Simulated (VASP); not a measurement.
# YbMn2F2 in VASP: single point with PBE+U

Aim: the single point of YbMn2F2 with PBE+U.

Everything below comes from runs of VASP 6.6.1. Logs are shortened: lines on timing, memory, paths and dates and some standing lists are left out, and cuts for length are marked.

## Step 1: The cell of the first run

The typed cell holds 5 atoms: a = 3.865 Å, b = 3.865 Å, c = 6.369 Å, α = 90.00°, β = 90.00°, γ = 60.00°.

## Step 2: Single point, PBE+U

The input, INCAR:

```
SYSTEM = YbMn2F2
PREC = Accurate
ENCUT = 520
EDIFF = 1E-6
ISMEAR = -1
SIGMA = 0.1
LREAL = .False.
LASPH = .True.
NELM = 150
ALGO = Normal
ISIF = 2
LWAVE = .False.
LCHARG = .False.
LMAXMIX = 6
LDAU = .True.
LDAUTYPE = 2
LDAUL = -1 2 3
LDAUU = 0 3.3 4.48
LDAUJ = 0 0 0
LDAUPRINT = 1
GGA = PE
NBANDS = 40
```

The input, KPOINTS:

```
Automatic mesh
0
Gamma
  7 7 4
  0 0 0
```

The input, POSCAR:

```
YbMn2F2
1.0
    1.9325620000      3.3472920000      0.0000000000
   -1.9325620000      3.3472920000      0.0000000000
    0.0000000000      0.0000000000      6.3693140000
F Mn Yb
2 2 1
Direct
    0.3333000000      0.3334000000      0.2600000000
    0.6667000000      0.6666000000      0.7400000000
    0.3333000000      0.3334000000      0.6200000000
    0.6667000000      0.6666000000      0.3800000000
    0.0000000000      0.0000000000      0.0000000000
```

Potentials or basis: VASP PAW PBE potentials, release 64 (F, Mn_pv, Yb).

On the command line:

```console
$ cat potpaw_PBE.64/F/POTCAR potpaw_PBE.64/Mn_pv/POTCAR potpaw_PBE.64/Yb/POTCAR > POTCAR
$ mpirun -np 1 vasp_std > vasp.out
```

OUTCAR:

```text
SYSTEM = YbMn2F2
   PREC = Accurate
   ENCUT = 520
   EDIFF = 1E-6
   ISMEAR = -1
   LREAL = .False.
   LASPH = .True.
   NELM = 150
   ISIF = 2
   GGA = PE

 ion  position               nearest neighbor table
   1  0.333  0.333  0.260-   3 2.29   4 2.36   4 2.36   4 2.36   5 2.78   5 2.78   5 2.78
   2  0.667  0.667  0.740-   4 2.29   3 2.36   3 2.36   3 2.36   5 2.78   5 2.78   5 2.78
   3  0.333  0.333  0.620-   1 2.29   2 2.36   2 2.36   2 2.36   4 2.70   4 2.70   4 2.71   5 3.29
                             5 3.29   5 3.29
   4  0.667  0.667  0.380-   2 2.29   1 2.36   1 2.36   1 2.36   3 2.70   3 2.70   3 2.71   5 3.29
                             5 3.29   5 3.29
   5  0.000  0.000  0.000-   2 2.78   1 2.78   2 2.78   1 2.78   2 2.78   1 2.78   3 3.29   4 3.29
                             4 3.29   3 3.29   4 3.29   3 3.29

  LATTYP: Found a hexagonal cell.
 ALAT       =     3.8651209059
 C/A-ratio  =     1.6478951513

  Lattice vectors:

 A1 = (   1.9325620000,  -3.3472920000,   0.0000000000)
 A2 = (   1.9325620000,   3.3472920000,   0.0000000000)
 A3 = (   0.0000000000,   0.0000000000,   6.3693140000)

Analysis of symmetry for initial positions (statically):
=====================================================================
 Subroutine PRICEL returns:
 Original cell was already a primitive cell.

 Routine SETGRP: Setting up the symmetry group for a
 hexagonal supercell.

 Subroutine GETGRP returns: Found  4 space group operations
 (whereof  4 operations were pure point group operations)
 out of a pool of 24 trial point group operations.

The static configuration has the point symmetry C_2h.

Analysis of symmetry for dynamics (positions and initial velocities):
=====================================================================
 Subroutine PRICEL returns:
 Original cell was already a primitive cell.

 Routine SETGRP: Setting up the symmetry group for a
 hexagonal supercell.

 Subroutine GETGRP returns: Found  4 space group operations
 (whereof  4 operations were pure point group operations)
 out of a pool of 24 trial point group operations.

The dynamic configuration has the point symmetry C_2h.

 Subroutine INISYM returns: Found  4 space group operations
 (whereof  4 operations are pure point group operations),
 and found     1 'primitive' translations

----------------------------------------------------------------------------------------

                                     Primitive cell

  volume of cell :      82.4043

  direct lattice vectors                    reciprocal lattice vectors
     1.932562000  3.347292000  0.000000000     0.258723912  0.149374479  0.000000000
    -1.932562000  3.347292000  0.000000000    -0.258723912  0.149374479  0.000000000
     0.000000000  0.000000000  6.369314000     0.000000000  0.000000000  0.157002779

  length of vectors
     3.865120906  3.865120906  6.369314000     0.298748720  0.298748720  0.157002779

  position of ions in fractional coordinates (direct lattice)
     0.333300000  0.333400000  0.260000000
     0.666700000  0.666600000  0.740000000
     0.333300000  0.333400000  0.620000000
     0.666700000  0.666600000  0.380000000
     0.000000000  0.000000000  0.000000000

  ion indices of the primitive-cell ions
   primitive index   ion index
                 1           1
                 2           2
                 3           3
                 4           4
                 5           5

----------------------------------------------------------------------------------------

 KPOINTS: Automatic mesh

Automatic generation of k-mesh.
 Grid dimensions read from file:
 generate k-points for:    7    7    4

 Generating k-lattice:

  Cartesian coordinates                     Fractional coordinates (reciprocal lattice)
     0.036960559  0.021339211  0.000000000     0.142857143  0.000000000  0.000000000
    -0.036960559  0.021339211  0.000000000     0.000000000  0.142857143  0.000000000
     0.000000000  0.000000000  0.039250695     0.000000000  0.000000000  0.250000000

  Length of vectors
     0.042678389  0.042678389  0.039250695

  Shift w.r.t. Gamma in fractional coordinates (k-lattice)
     0.000000000  0.000000000  0.000000000

 Subroutine IBZKPT returns following result:
 ===========================================

 Found     60 irreducible k-points:

 Following reciprocal coordinates:
            Coordinates               Weight
  0.000000  0.000000  0.000000      1.000000
  0.142857  0.000000  0.000000      4.000000
  0.000000  0.142857  0.000000      2.000000
  0.285714  0.000000  0.000000      4.000000
  0.000000  0.285714  0.000000      2.000000
  0.428571  0.000000  0.000000      4.000000
[... 16 lines left out ...]
  0.285714  0.285714  0.250000      4.000000
  0.000000  0.285714  0.250000      2.000000
 [... further k-points ...]
   k-points           NKPTS =     60   k-points in BZ     NKDIM =     60   number of bands    NBANDS=     40
   number of dos      NEDOS =    301   number of ions     NIONS =      5
   total plane-waves  NPLWV =  43200
   dimension x,y,z NGX =    30 NGY =   30 NGZ =   48
   dimension x,y,z NGXF=    60 NGYF=   60 NGZF=   96
   ions per type =               2   2   1
   NGX,Y,Z   is equivalent  to a cutoff of  12.90, 12.90, 12.53 a.u.
   NGXF,Y,Z  is equivalent  to a cutoff of  25.81, 25.81, 25.06 a.u.
 SYSTEM =  YbMn2F2
   PREC   = accura    normal or accurate (medium, high low for compatibility)
   ISTART =      0    job   : 0-new  1-cont  2-samecut
   ICHARG =      2    charge: 1-file 2-atom 10-const
   ISPIN  =      1    spin polarized calculation?
   LNONCOLLINEAR =      F non collinear calculations
   LSORBIT =      F    spin-orbit coupling
   LASPH  =      T    aspherical Exc in radial PAW
   ENCUT  =  520.0 eV  38.22 Ry    6.18 a.u.   7.19  7.19 11.84*2*pi/ulx,y,z
   NELM   =    150;   NELMIN=  2; NELMDL= -5     # of ELM steps
   EDIFF  = 0.1E-05   stopping-criterion for ELM
   LREAL  =      F    real-space projection
   EDIFFG = 0.1E-04   stopping-criterion for IOM
   NSW    =      0    number of steps for IOM
   IBRION =     -1    ionic relax: 0-MD 1-quasi-New 2-CG
   NFREE  =      0    steps in history (QN), initial steepest desc. (CG)
   ISIF   =      2    stress and relaxation
   ISYM   =      2    0-nonsym 1-usesym 2-fastsym
   POTIM  = 0.5000    time-step for ionic-motion
   TEBEG  =    0.0;   TEEND  =   0.0 temperature during run
   PSTRESS=    0.0 pullay stress
   NELECT =      64.0000    total number of electrons
   NUPDOWN=      -1.0000    fix difference up-down
   EMIN   =  10.00;   EMAX   =-10.00  energy-range for DOS
   EFERMI =   0.00;   METHOD = LEGACY
   ISMEAR =    -1;   SIGMA  =   0.10  broadening in eV -4-tet -1-fermi 0-gaus
   EFERMI_NEDOS =   21; number of points for ismear=-14 and -15
   IALGO  =     38    algorithm
   IMIX   =      4    mixing-type and parameters
     AMIX     =   0.40;   BMIX     =  1.00
     AMIX_MAG =   1.60;   BMIX_MAG =  1.00
  volume/ion in A,a.u.               =      16.48       111.22
  Fermi-wavevector in a.u.,A,eV,Ry     =   1.504821  2.843700 30.810217  2.264487
  Thomas-Fermi vector in A             =   2.615751
   LORBIT       =      0    0 simple, 1 ext, 2 COOP (PROOUT), +10 PAW based schemes
 LDA+U is selected, type is set to LDAUTYPE =  2
   angular momentum for each species LDAUL =    -1    2    3
   U (eV)           for each species LDAUU =   0.0  3.3  4.5
   J (eV)           for each species LDAUJ =   0.0  0.0  0.0
   GGA     = PE    functional components
   LHFCALC =     F    Hartree Fock is set to
   AEXX    =    0.0000 exact exchange contribution
   IVDW    =     0    specifies the selected vdW correction
   LEPSILON=     F    determine dielectric tensor
   LRPA    =     F    only Hartree local field effects (RPA)
 non-spin polarized calculation
  energy-cutoff  :      520.00
  volume of cell :       82.40
 maximum number of plane-waves:      2240
 NGX is ok and might be reduce to    30
   NGX = 15   NGY = 15   NGZ = 23

atom =   3  type =  2  l = 2

 onsite density matrix

spin component  1
[... 87 lines left out ...]
  o =  0.9817  v =  0.8625  0.0001  0.0001 -0.5060 -0.0001 -0.0002  0.0000  0.0000  0.0000  0.0000  0.0000  0.0000  0.0000  0.0000      0.0000  0.0000  0.0000  0.0000  0.0000  0.0000  0.0000  0.0000  0.0000  0.0000  0.0000  0.0000  0.0000  0.0000
  o =  0.9817  v =  0.0000  0.0000  0.0000  0.0000  0.0000  0.0000  0.0000  0.8625  0.0001  0.0001 -0.5060 -0.0001 -0.0002  0.0000      0.0000  0.0000  0.0000  0.0000  0.0000  0.0000  0.0000  0.0000  0.0000  0.0000  0.0000  0.0000  0.0000  0.0000
  o =  0.9878  v =  0.0001 -0.7258  0.2700 -0.0001 -0.3958  0.4936 -0.0007  0.0000  0.0000  0.0000  0.0000  0.0000  0.0000  0.0000      0.0000  0.0000  0.0000  0.0000  0.0000  0.0000  0.0000  0.0000  0.0000  0.0000  0.0000  0.0000  0.0000  0.0000
  o =  0.9878  v =  0.0000  0.0000  0.0000  0.0000  0.0000  0.0000  0.0000  0.0001 -0.7258  0.2700 -0.0001 -0.3958  0.4936 -0.0007      0.0000  0.0000  0.0000  0.0000  0.0000  0.0000  0.0000  0.0000  0.0000  0.0000  0.0000  0.0000  0.0000  0.0000
  o =  0.9878  v =  0.0000  0.0000  0.0000  0.0000  0.0000  0.0000  0.0000 -0.0002 -0.4936 -0.3978 -0.0003 -0.2701 -0.7247  0.0013      0.0000  0.0000  0.0000  0.0000  0.0000  0.0000  0.0000  0.0000  0.0000  0.0000  0.0000  0.0000  0.0000  0.0000
  o =  0.9878  v = -0.0002 -0.4936 -0.3978 -0.0003 -0.2701 -0.7247  0.0013  0.0000  0.0000  0.0000  0.0000  0.0000  0.0000  0.0000      0.0000  0.0000  0.0000  0.0000  0.0000  0.0000  0.0000  0.0000  0.0000  0.0000  0.0000  0.0000  0.0000  0.0000
  o =  0.9884  v =  0.0000 -0.0007  0.0012 -0.0000  0.0015  0.0010  1.0000  0.0000  0.0000  0.0000  0.0000  0.0000  0.0000  0.0000      0.0000  0.0000  0.0000  0.0000  0.0000  0.0000  0.0000  0.0000  0.0000  0.0000  0.0000  0.0000  0.0000  0.0000
  o =  0.9884  v =  0.0000  0.0000  0.0000  0.0000  0.0000  0.0000  0.0000  0.0000 -0.0007  0.0012 -0.0000  0.0015  0.0010  1.0000      0.0000  0.0000  0.0000  0.0000  0.0000  0.0000  0.0000  0.0000  0.0000  0.0000  0.0000  0.0000  0.0000  0.0000
  o =  0.9889  v = -0.0001  0.0149  0.8764  0.0002 -0.0288 -0.4805 -0.0005  0.0000  0.0000  0.0000  0.0000  0.0000  0.0000  0.0000      0.0000  0.0000  0.0000  0.0000  0.0000  0.0000  0.0000  0.0000  0.0000  0.0000  0.0000  0.0000  0.0000  0.0000
  o =  0.9889  v =  0.0000  0.0000  0.0000  0.0000  0.0000  0.0000  0.0000 -0.0001  0.0149  0.8764  0.0002 -0.0288 -0.4805 -0.0005      0.0000  0.0000  0.0000  0.0000  0.0000  0.0000  0.0000  0.0000  0.0000  0.0000  0.0000  0.0000  0.0000  0.0000
  o =  0.9889  v = -0.0001 -0.4789  0.0281 -0.0004  0.8772 -0.0162 -0.0017  0.0000  0.0000  0.0000  0.0000  0.0000  0.0000  0.0000      0.0000  0.0000  0.0000  0.0000  0.0000  0.0000  0.0000  0.0000  0.0000  0.0000  0.0000  0.0000  0.0000  0.0000
  o =  0.9889  v =  0.0000  0.0000  0.0000  0.0000  0.0000  0.0000  0.0000 -0.0001 -0.4789  0.0281 -0.0004  0.8772 -0.0162 -0.0017      0.0000  0.0000  0.0000  0.0000  0.0000  0.0000  0.0000  0.0000  0.0000  0.0000  0.0000  0.0000  0.0000  0.0000
  o =  0.9913  v =  0.0000  0.0000  0.0000  0.0000  0.0000  0.0000  0.0000  0.5060 -0.0004 -0.0002  0.8625  0.0003 -0.0002 -0.0000      0.0000  0.0000  0.0000  0.0000  0.0000  0.0000  0.0000  0.0000  0.0000  0.0000  0.0000  0.0000  0.0000  0.0000
  o =  0.9913  v =  0.5060 -0.0004 -0.0002  0.8625  0.0003 -0.0002 -0.0000  0.0000  0.0000  0.0000  0.0000  0.0000  0.0000  0.0000      0.0000  0.0000  0.0000  0.0000  0.0000  0.0000  0.0000  0.0000  0.0000  0.0000  0.0000  0.0000  0.0000  0.0000

 number of electron      63.9999979 magnetization

 Free energy of the ion-electron system (eV)
  ---------------------------------------------------
  ext. energy  EPLUGINS =         0.00000000
  ---------------------------------------------------
  free energy    TOTEN  =       -19.29620202 eV

  energy without entropy =      -19.22508145  energy(sigma->0) =      -19.26064173

 E-fermi :   4.0228     XC(G=0): -10.5961

 val. band max:        4.0205494091   @ k =   0.2857   0.0000   0.5000
 cond. band min:       4.3676875074   @ k =   0.0000   0.0000   0.2500
 fundamental gap:      0.3471380983
 Fermi energy:         4.0227819244

 k-point     1 :       0.0000    0.0000    0.0000
  band No.  band energies     occupation
      1     -46.7063      2.00000
      2     -43.3213      2.00000
      3     -43.3212      2.00000
      4     -43.2496      2.00000
      5     -43.2495      2.00000
      6     -43.1626      2.00000
[... 1021 lines left out ...]
     39       7.4861      0.00000
     40       8.6649      0.00000

 [... further k-points ...]

------------------------ aborting loop because EDIFF is reached ----------------------------------------

  FORCE on cell =-STRESS in cart. coord.  units (eV):
  Direction    XX          YY          ZZ          XY          YZ          ZX
  --------------------------------------------------------------------------------------
  -------------------------------------------------------------------------------------
  Total       -4.5934668     -4.5911405      0.4275963      0.0020061      0.0002740     -0.0004744
  in kB      -89.3102847    -89.2650551      8.3137101      0.0390049      0.0053268     -0.0092235
  external PRESSURE =     -56.7538766 kB  Pullay stress =       0.0000000 kB

 VOLUME and BASIS-vectors are now :
 -----------------------------------------------------------------------------
  energy-cutoff  :      520.00
  volume of cell :       82.40
      direct lattice vectors                 reciprocal lattice vectors
     1.932562000  3.347292000  0.000000000     0.258723912  0.149374479  0.000000000
    -1.932562000  3.347292000  0.000000000    -0.258723912  0.149374479  0.000000000
     0.000000000  0.000000000  6.369314000     0.000000000  0.000000000  0.157002779

 POSITION                                       TOTAL-FORCE (eV/Angst)
 -----------------------------------------------------------------------------------
     -0.00019      2.23164      1.65602         0.000205     -0.000119     -1.620257
      0.00019      4.46294      4.71329        -0.000205      0.000119      1.620257
     -0.00019      2.23164      3.94897         0.000798     -0.000461      0.020173
      0.00019      4.46294      2.42034        -0.000798      0.000461     -0.020173
      0.00000      0.00000      0.00000         0.000000      0.000000      0.000000
 -----------------------------------------------------------------------------------
    total drift:                               -0.000000      0.000000      0.000000

  FREE ENERGIE OF THE ION-ELECTRON SYSTEM (eV)
  ---------------------------------------------------
  free  energy   TOTEN  =       -19.2962020157 eV

  energy  without entropy=      -19.2250814530  energy(sigma->0) =      -19.26064173
```

Wall time 30 min (1 thread of Intel Xeon Platinum 8259CL at 2.50GHz (Skylake/Cascade Lake), shared host); peak memory 0.35 GiB.

What came out:

| Property | Result |
| --- | --- |
| Free energy | -19.2962 eV |
| Pressure | -5.7 GPa |
| Largest force | 1.620 eV/Å |
| Band gap on the k mesh | zero (bands 32 and 33 overlap by 0.15 eV) |

Forces in eV/Å, atoms in the order of the input:
```
F    0.000  0.000 -1.620
F    0.000  0.000  1.620
Mn   0.001  0.000  0.020
Mn  -0.001  0.000 -0.020
Yb   0.000  0.000  0.000
```

Stress tensor (GPa, compression positive):
```
-8.93  0.00  0.00
 0.00 -8.93  0.00
 0.00  0.00  0.83
```

Eigenvalues of the final occupation matrices:
| site | spin | trace | eigenvalues |
| --- | --- | --- | --- |
| site 3 d | 1 | 2.59 | 0.08 0.08 0.74 0.85 0.85 |
| site 3 d | 2 | 2.59 | 0.08 0.08 0.74 0.85 0.85 |
| site 4 d | 1 | 2.59 | 0.08 0.08 0.74 0.85 0.85 |
| site 4 d | 2 | 2.59 | 0.08 0.08 0.74 0.85 0.85 |
| site 5 f | 1 | 6.91 | 0.98 0.99 0.99 0.99 0.99 0.99 0.99 |
| site 5 f | 2 | 6.91 | 0.98 0.99 0.99 0.99 0.99 0.99 0.99 |

Caveat: the stress differs along the axes, from -9 to 1 GPa; spin-orbit coupling is left out, which moves the levels of the heavy elements; the run has no spin polarisation; U without spin polarisation on a metal has little footing; forces of over 1 eV/Å act on the atoms, so gaps and moduli don't describe the material at rest. Spin polarisation is off, so any magnetic state and its effect on volume and gap are missing.

The gap in the log of VASP goes by the Fermi energy; the results here count the filled bands.